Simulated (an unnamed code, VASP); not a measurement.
# One calculation of Rh, two programs

```
CELL_PARAMETERS angstrom
0.00000 1.93007 1.90155
1.93007 0.00000 1.90155
1.93007 1.93007 0.00000
ATOMIC_POSITIONS crystal
Rh 0.00000 0.00000 0.00000
```

Change from the starting cell: strain +0.015 along x and y, +0.000 along z, atoms carried along.

Alike in both runs: task single point; functional r2SCAN; k mesh 22 × 22 × 22; occupations gaussian, width 0.15 eV; no spin polarisation.

|  | VASP | unnamed code |
| --- | --- | --- |
| version | VASP 6.6.1 | unnamed code |
| potentials or method | VASP PAW PBE potentials, release 64 (Rh_sv_GW) | scalar-relativistic, plane waves, PAW |
| plane-wave cutoff (eV) | 680 | 500 |
| valence electrons in the cell | 17 | 17 |

```csv
,VASP,unnamed code,unnamed code less VASP
gap on the k mesh at the Fermi level (eV),none,none,-
pressure (GPa),-8.2,-8.3,-0.08
"traceless stress, the component that is largest in VASP (GPa)",2.19,2.19,-0.001
```

VASP's potentials were made for PBE, not for r2SCAN. A gap of «none» marks a metal or a gap that the smearing closes. With one functional, cell and mesh, what is left measures potentials, basis and numerics.

Run times:

- unnamed code: 26 s of wall time on 1 thread of an Arm Neoverse V1, started by `dft run input.yaml --threads 1 --pin off --max-ram 2560MiB --backend cpu --events-out ev --progress --plain --runs-dir out`.

Each run was timed once on a shared host, so it is rough. A time includes anything else that the run computed. The unnamed code was a development build. These times show the scale of the cost.
